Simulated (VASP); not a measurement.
Here is a VASP 6.6.1 calculation.

File INCAR:

```
SYSTEM = Li2Zr2O3
PREC     = Accurate       ! precision mode
ENCUT    = 750            ! plane-wave cutoff, eV
EDIFF    = 1E-6           ! SCF threshold, eV
ISMEAR   = 0              ! smearing method
SIGMA    = 0.15           ! smearing width, eV
LREAL    = .FALSE.        ! projectors in reciprocal space
LASPH    = .TRUE.         ! aspherical terms in the spheres
NELM     = 120            ! most SCF steps
ALGO     = Normal         ! electronic algorithm
ISIF     = 2              ! what is computed and relaxed
LWAVE    = .FALSE.        ! write WAVECAR
LCHARG   = .FALSE.        ! write CHGCAR
GGA      = PE             ! functional
NBANDS   = 33             ! bands
GGA_COMPAT= .FALSE.
```

The input KPOINTS:

```
Automatic mesh
0
G
  3 3 3
  0 0 0
```

The input POSCAR:

```
Li2Zr2O3
1.0
    2.8907376637      1.6689681683      4.5001532460
   -2.8907376637      1.6689681683      4.5001532460
    0.0000000000     -3.3379363366      4.5001532460
Li Zr O
2 2 3
Direct
    0.5000000000      0.5000000000      0.5000000000
    0.0000000000      0.0000000000      0.0000000000
    0.2571184392      0.2571184392      0.2571184392
    0.7428815608      0.7428815608      0.7428815608
    0.0000000000      0.5000000000      0.5000000000
    0.5000000000      0.0000000000      0.5000000000
    0.5000000000      0.5000000000      0.0000000000
```

Potentials or basis: VASP PAW PBE potentials, release 64 (Li_sv, Zr_sv, O).

Launch:

```bash
$ cat potpaw_PBE.64/Li_sv/POTCAR potpaw_PBE.64/Zr_sv/POTCAR potpaw_PBE.64/O/POTCAR > POTCAR
$ mpirun -np 1 vasp_std > vasp.out
```

(1) Predict the band gap on the k mesh.

(2) Predict the pressure.

Answers

(1) zero (bands 24 and 25 overlap by 0.50 eV).

(2) 0.7 GPa.

Caveat: the k points lie up to 0.45 Å⁻¹ apart, too coarse for converged energies and pressures of a metal.

Run time: the PBE single point behind this (7 atoms in its input) needed 65 s (wall time) on one MPI rank of Intel Xeon 8481C. The host was shared with other jobs, which can slow a run.
